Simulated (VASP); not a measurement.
# BaF2 (Fm-3m) in VASP: a series of runs, part 2 of 2

VASP 6.6.1.

## Step 3: Single point, PBE (volume scaled by 0.97)

Contents of INCAR:

```
PREC = Accurate
ENCUT = 600
EDIFF = 1E-6
ISMEAR = 0
SIGMA = 0.02
LREAL = False
LASPH = True
NELM = 120
ALGO = Normal
ISIF = 2
LWAVE = False
LCHARG = False
GGA = PE
NBANDS = 19
GGA_COMPAT = False
```

Contents of KPOINTS:

```
regular mesh
0
Gamma
  6 6 6
```

Contents of POSCAR:

```
BaF2
1.0
    0.0000000000      3.0914533338      3.0914533338
    3.0914533338      0.0000000000      3.0914533338
    3.0914533338      3.0914533338      0.0000000000
Ba F
1 2
Direct
    0.0000000000      0.0000000000      0.0000000000
    0.2500000000      0.2500000000      0.2500000000
    0.7500000000      0.7500000000      0.7500000000
```

Potentials or basis: VASP PAW PBE potentials, release 64 (Ba_sv, F).

Launch:

```console
cat potpaw_PBE.64/Ba_sv/POTCAR potpaw_PBE.64/F/POTCAR > POTCAR
mpirun -np 1 vasp_std > vasp.out
```

OUTCAR:

```text
PREC = Accurate
   ENCUT = 600
   EDIFF = 1E-6
   ISMEAR = 0
   LREAL = False
   LASPH = True
   NELM = 120
   ISIF = 2
   GGA = PE

 ion  position               nearest neighbor table
   1  0.000  0.000  0.000-   3 2.68   3 2.68   3 2.68   2 2.68   3 2.68   2 2.68   2 2.68   2 2.68

   2  0.250  0.250  0.250-   1 2.68   1 2.68   1 2.68   1 2.68
   3  0.750  0.750  0.750-   1 2.68   1 2.68   1 2.68   1 2.68

  LATTYP: Found a face centered cubic cell.
 ALAT       =     6.1829066676

  Lattice vectors:

 A1 = (   0.0000000000,   3.0914533338,   3.0914533338)
 A2 = (   3.0914533338,   0.0000000000,   3.0914533338)
 A3 = (   3.0914533338,   3.0914533338,   0.0000000000)

Analysis of symmetry for initial positions (statically):
=====================================================================
 Subroutine PRICEL returns:
 Original cell was already a primitive cell.

 Routine SETGRP: Setting up the symmetry group for a
 face centered cubic supercell.

 Subroutine GETGRP returns: Found 48 space group operations
 (whereof 48 operations were pure point group operations)
 out of a pool of 48 trial point group operations.

The static configuration has the point symmetry O_h .

Analysis of symmetry for dynamics (positions and initial velocities):
=====================================================================
 Subroutine PRICEL returns:
 Original cell was already a primitive cell.

 Routine SETGRP: Setting up the symmetry group for a
 face centered cubic supercell.

 Subroutine GETGRP returns: Found 48 space group operations
 (whereof 48 operations were pure point group operations)
 out of a pool of 48 trial point group operations.

The dynamic configuration has the point symmetry O_h .

 Subroutine INISYM returns: Found 48 space group operations
 (whereof 48 operations are pure point group operations),
 and found     1 'primitive' translations

----------------------------------------------------------------------------------------

                                     Primitive cell

  volume of cell :      59.0906

  direct lattice vectors                    reciprocal lattice vectors
     0.000000000  3.091453334  3.091453334    -0.161736228  0.161736228  0.161736228
     3.091453334  0.000000000  3.091453334     0.161736228 -0.161736228  0.161736228
     3.091453334  3.091453334  0.000000000     0.161736228  0.161736228 -0.161736228

  length of vectors
     4.371975232  4.371975232  4.371975232     0.280135364  0.280135364  0.280135364

  position of ions in fractional coordinates (direct lattice)
     0.000000000  0.000000000  0.000000000
     0.250000000  0.250000000  0.250000000
     0.750000000  0.750000000  0.750000000

  ion indices of the primitive-cell ions
   primitive index   ion index
                 1           1
                 2           2
                 3           3

----------------------------------------------------------------------------------------

 KPOINTS: regular mesh

Automatic generation of k-mesh.
 Grid dimensions read from file:
 generate k-points for:    6    6    6

 Generating k-lattice:

  Cartesian coordinates                     Fractional coordinates (reciprocal lattice)
    -0.026956038  0.026956038  0.026956038     0.166666667  0.000000000  0.000000000
     0.026956038 -0.026956038  0.026956038     0.000000000  0.166666667  0.000000000
     0.026956038  0.026956038 -0.026956038     0.000000000  0.000000000  0.166666667

  Length of vectors
     0.046689227  0.046689227  0.046689227

  Shift w.r.t. Gamma in fractional coordinates (k-lattice)
     0.000000000  0.000000000  0.000000000

 Subroutine IBZKPT returns following result:
 ===========================================

 Found     16 irreducible k-points:

 Following reciprocal coordinates:
            Coordinates               Weight
  0.000000  0.000000  0.000000      1.000000
  0.166667  0.000000  0.000000      8.000000
  0.333333  0.000000  0.000000      8.000000
  0.500000  0.000000  0.000000      4.000000
  0.166667  0.166667  0.000000      6.000000
  0.333333  0.166667  0.000000     24.000000
[... 8 lines left out ...]
 -0.333333  0.333333  0.166667     24.000000
 -0.333333  0.500000  0.166667     12.000000
   k-points           NKPTS =     16   k-points in BZ     NKDIM =     16   number of bands    NBANDS=     19
   number of dos      NEDOS =    301   number of ions     NIONS =      3
   total plane-waves  NPLWV =  46656
   dimension x,y,z NGX =    36 NGY =   36 NGZ =   36
   dimension x,y,z NGXF=    72 NGYF=   72 NGZF=   72
   ions per type =               1   2
   NGX,Y,Z   is equivalent  to a cutoff of  13.69, 13.69, 13.69 a.u.
   NGXF,Y,Z  is equivalent  to a cutoff of  27.38, 27.38, 27.38 a.u.
 SYSTEM =  unknown system
   PREC   = accura    normal or accurate (medium, high low for compatibility)
   ISTART =      0    job   : 0-new  1-cont  2-samecut
   ICHARG =      2    charge: 1-file 2-atom 10-const
   ISPIN  =      1    spin polarized calculation?
   LNONCOLLINEAR =      F non collinear calculations
   LSORBIT =      F    spin-orbit coupling
   LASPH  =      T    aspherical Exc in radial PAW
   ENCUT  =  600.0 eV  44.10 Ry    6.64 a.u.   8.73  8.73  8.73*2*pi/ulx,y,z
   NELM   =    120;   NELMIN=  2; NELMDL= -5     # of ELM steps
   EDIFF  = 0.1E-05   stopping-criterion for ELM
   LREAL  =      F    real-space projection
   EDIFFG = 0.1E-04   stopping-criterion for IOM
   NSW    =      0    number of steps for IOM
   IBRION =     -1    ionic relax: 0-MD 1-quasi-New 2-CG
   NFREE  =      0    steps in history (QN), initial steepest desc. (CG)
   ISIF   =      2    stress and relaxation
   ISYM   =      2    0-nonsym 1-usesym 2-fastsym
   POTIM  = 0.5000    time-step for ionic-motion
   TEBEG  =    0.0;   TEEND  =   0.0 temperature during run
   PSTRESS=    0.0 pullay stress
   NELECT =      24.0000    total number of electrons
   NUPDOWN=      -1.0000    fix difference up-down
   EMIN   =  10.00;   EMAX   =-10.00  energy-range for DOS
   EFERMI =   0.00;   METHOD = LEGACY
   ISMEAR =     0;   SIGMA  =   0.02  broadening in eV -4-tet -1-fermi 0-gaus
   EFERMI_NEDOS =   21; number of points for ismear=-14 and -15
   IALGO  =     38    algorithm
   IMIX   =      4    mixing-type and parameters
     AMIX     =   0.40;   BMIX     =  1.00
     AMIX_MAG =   1.60;   BMIX_MAG =  1.00
  volume/ion in A,a.u.               =      19.70       132.92
  Fermi-wavevector in a.u.,A,eV,Ry     =   1.212381  2.291068 19.998773  1.469868
  Thomas-Fermi vector in A             =   2.347867
   LORBIT       =      0    0 simple, 1 ext, 2 COOP (PROOUT), +10 PAW based schemes
   GGA     = PE    functional components
   LHFCALC =     F    Hartree Fock is set to
   AEXX    =    0.0000 exact exchange contribution
   IVDW    =     0    specifies the selected vdW correction
   LEPSILON=     F    determine dielectric tensor
   LRPA    =     F    only Hartree local field effects (RPA)
 non-spin polarized calculation
 Gauss-broadening in eV      SIGMA  =   0.02
  energy-cutoff  :      600.00
  volume of cell :       59.09
 maximum number of plane-waves:      1994
   NGX = 17   NGY = 17   NGZ = 17

 number of electron      23.9999998 magnetization

 Free energy of the ion-electron system (eV)
  ---------------------------------------------------
  ext. energy  EPLUGINS =         0.00000000
  ---------------------------------------------------
  free energy    TOTEN  =       -17.10392798 eV

  energy without entropy =      -17.10392798  energy(sigma->0) =      -17.10392798

 E-fermi :  -1.9349     XC(G=0):  -8.7390

 val. band max:       -2.0520639414   @ k =  -0.1667   0.1667   0.0000
 cond. band min:       4.7622506570   @ k =   0.0000   0.0000   0.0000
 fundamental gap:      6.8143145985
 Fermi energy:        -1.9348615397

 k-point     1 :       0.0000    0.0000    0.0000
  band No.  band energies     occupation
      1     -25.1168      2.00000
      2     -20.9845      2.00000
      3     -20.9245      2.00000
      4      -9.9418      2.00000
      5      -9.9418      2.00000
      6      -9.9418      2.00000
[... 11 lines left out ...]
     18       9.4143      0.00000
     19      13.4627      0.00000
[... 309 lines left out ...]
 k-point    16 :      -0.3333    0.5000    0.1667
  band No.  band energies     occupation
      1     -24.8132      2.00000
      2     -21.2617      2.00000
      3     -21.1626      2.00000
      4     -10.3586      2.00000
      5     -10.2021      2.00000
      6      -9.9162      2.00000
[... 11 lines left out ...]
     18      12.4901      0.00000
     19      12.7641      0.00000

------------------------ aborting loop because EDIFF is reached ----------------------------------------

  FORCE on cell =-STRESS in cart. coord.  units (eV):
  Direction    XX          YY          ZZ          XY          YZ          ZX
  --------------------------------------------------------------------------------------
  -------------------------------------------------------------------------------------
  Total        1.0428737      1.0428737      1.0428737      0.0000000      0.0000000      0.0000000
  in kB       28.2764073     28.2764073     28.2764073      0.0000000      0.0000000      0.0000000
  external PRESSURE =      28.2764073 kB  Pullay stress =       0.0000000 kB

 VOLUME and BASIS-vectors are now :
 -----------------------------------------------------------------------------
  energy-cutoff  :      600.00
  volume of cell :       59.09
      direct lattice vectors                 reciprocal lattice vectors
     0.000000000  3.091453334  3.091453334    -0.161736228  0.161736228  0.161736228
     3.091453334  0.000000000  3.091453334     0.161736228 -0.161736228  0.161736228
     3.091453334  3.091453334  0.000000000     0.161736228  0.161736228 -0.161736228

 POSITION                                       TOTAL-FORCE (eV/Angst)
 -----------------------------------------------------------------------------------
      0.00000      0.00000      0.00000         0.000000      0.000000      0.000000
      1.54573      1.54573      1.54573        -0.000000     -0.000000     -0.000000
      4.63718      4.63718      4.63718         0.000000      0.000000      0.000000
 -----------------------------------------------------------------------------------
    total drift:                                0.000000      0.000000      0.000000

  FREE ENERGIE OF THE ION-ELECTRON SYSTEM (eV)
  ---------------------------------------------------
  free  energy   TOTEN  =       -17.1039279782 eV

  energy  without entropy=      -17.1039279782  energy(sigma->0) =      -17.10392798
```

stdout:

```text
POSCAR found type information on POSCAR BaF
 POSCAR found :  2 types and       3 ions
 scaLAPACK will be used
 LDA part: xc-table for (Slater+PW92), standard interpolation
 POSCAR, INCAR and KPOINTS ok, starting setup
 FFT: planning ... GRIDC
 FFT: planning ... GRID_SOFT
 FFT: planning ... GRID
 WAVECAR not read
 entering main loop
```

Run time: 13 s. Hardware: 1 thread of Intel Xeon 6975P-C (Granite Rapids), shared host; peak memory 0.2 GiB.

What came out:

```yaml
Free_energy: -17.1039 eV
Pressure: 2.8 GPa
Band_gap_on_the_k_mesh: 6.81 eV, indirect (least direct gap 6.88 eV)
```

Levels at points of the mesh, in eV from the valence-band top:
```tsv
k point	band 9	band 10	band 11	band 12	band 13	band 14	band 15	band 16
(0.00, 0.00, 0.00)	-1.51	-0.07	-0.07	-0.07	6.81	9.22	9.22	11.47
(0.50, 0.00, 0.00)	-0.66	-0.34	-0.15	-0.15	9.17	9.22	9.22	9.83
(0.50, 0.50, 0.00)	-0.36	-0.31	-0.31	-0.12	7.27	9.05	10.73	12.02
```

Caveat: the cell differs from its parent crystal (volume scaled by 0.97); spin-orbit coupling is left out, which moves the levels of the heavy elements. A k mesh can miss the band edges.

## Step 4: Single point, PBE

This run uses another cell than the first one, of 20.31 Å³/atom, 1.022 times its volume.

Contents of INCAR:

```
PREC     = Accurate       # precision mode
ENCUT    = 600            # plane-wave cutoff, eV
EDIFF    = 1E-6           # SCF threshold, eV
ISMEAR   = 0              # smearing method
SIGMA    = 0.02           # smearing width, eV
LREAL    = False          # projectors in reciprocal space
LASPH    = True           # aspherical terms in the spheres
NELM     = 120            # most SCF steps
ALGO     = Normal         # electronic algorithm
ISIF     = 2              # what is computed and relaxed
LWAVE    = False          # write WAVECAR
LCHARG   = False          # write CHGCAR
GGA      = PE             # functional
NBANDS   = 19             # bands
GGA_COMPAT= False
```

Contents of KPOINTS:

```
Automatic mesh
0
Gamma
  6 6 6
```

Contents of POSCAR:

```
BaF2
1.0
    0.0000000000      3.1230009549      3.1230009549
    3.1230009549      0.0000000000      3.1230009549
    3.1230009549      3.1230009549      0.0000000000
Ba F
1 2
Direct
    0.0000000000      0.0000000000      0.0000000000
    0.2500000000      0.2500000000      0.2500000000
    0.7500000000      0.7500000000      0.7500000000
```

Launch:

```console
cat potpaw_PBE.64/Ba_sv/POTCAR potpaw_PBE.64/F/POTCAR > POTCAR
mpirun -np 1 vasp_std > vasp.out
```

Run time: 14 s. Hardware: 1 thread of Intel Xeon 6975P-C (Granite Rapids), shared host; peak memory 0.2 GiB.

The run converged. Its results:

```yaml
Free_energy: -17.1282 eV
Pressure: 0.9 GPa
Band_gap_on_the_k_mesh: 6.68 eV, indirect (least direct gap 6.73 eV)
```

Levels at points of the mesh, in eV from the valence-band top:
```csv
k point,band 9,band 10,band 11,band 12,band 13,band 14,band 15,band 16
"(0.00, 0.00, 0.00)",-1.42,-0.06,-0.06,-0.06,6.68,9.11,9.11,11.22
"(0.50, 0.00, 0.00)",-0.63,-0.34,-0.16,-0.16,8.98,9.09,9.09,9.71
"(0.50, 0.50, 0.00)",-0.33,-0.32,-0.32,-0.10,7.21,8.90,10.54,11.78
```

Caveat: spin-orbit coupling is left out, which moves the levels of the heavy elements. Expect the measured gap to be larger: semilocal functionals such as PBE lack the derivative discontinuity.

## Step 5: Overview

| cell | gap on the mesh (eV) | pressure (GPa) |
| --- | --- | --- |
| a = 4.384 Å, angles 60.0°, 3 atoms | 6.78 | 2.3 |
| a = 4.372 Å, angles 60.0°, 3 atoms | 6.81 | 2.8 |
| a = 4.417 Å, angles 60.0°, 3 atoms | 6.68 | 0.9 |

Alike in all rows: task single point; level PBE; potentials or basis VASP PAW PBE potentials, release 64 (Ba_sv, F); no spin polarisation; k mesh 6 × 6 × 6; cutoff (eV) 600; smearing gaussian 0.02 eV.

Caveats: spin-orbit coupling is left out, which moves the levels of the heavy elements.

Total energies depend on the potentials used, so only differences within one code and one set of settings carry meaning.
